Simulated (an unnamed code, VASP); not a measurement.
One calculation of As, two programs

```
CELL_PARAMETERS angstrom
-2.88971 2.88971 2.88971
2.88971 -2.88971 2.88971
2.88971 2.88971 -2.88971
ATOMIC_POSITIONS crystal
As 0.06985 0.06985 0.06985
As 0.50000 0.00000 0.43015
As 0.00000 0.43015 0.50000
As 0.43015 0.50000 0.00000
```

Alike in both runs: functional PBE; k mesh 4 × 4 × 4; occupations gaussian, width 0.1 eV; no spin polarisation.

The unnamed code relaxed the structure, and its values are those at the end. VASP's run is a single point on that final structure, the one shown.

|  | VASP | unnamed code |
| --- | --- | --- |
| version | VASP 6.6.1 | unnamed code |
| potentials or method | VASP PAW PBE potentials, release 64 (As) | scalar-relativistic, plane waves, PAW |
| plane-wave cutoff (eV) | 520 | 420 |
| valence electrons in the cell | 20 | 60 |

|  | VASP | unnamed code | unnamed code less VASP |
| --- | --- | --- | --- |
| gap on the k mesh at the Fermi level (eV) | 1.41 | 1.41 | -0.001 |
| least direct gap on the mesh (eV) | 1.57 | 1.57 | +0.002 |
| pressure (GPa) | 0.2 | 0.0 | -0.24 |
| rms of the force components (eV/Å) | 0.019 | 0.009 | -0.0108 |

VASP's potentials hold 20 valence electrons a cell and the unnamed code's 60, so a difference there can come from the potentials and not from the codes.

Run times:

- unnamed code: 22 s of wall time on 1 thread of an Intel Xeon at 2.5 GHz (Skylake/Cascade Lake), started by `dft run input.yaml --threads 1 --pin off --max-ram 2560MiB --backend cpu --events-out ev --progress --plain --runs-dir out`.

Each run was timed once on a shared host, so it is rough. The unnamed code's time covers its whole relaxation, of 5 steps. The unnamed code was a development build. These times show the scale of the cost.
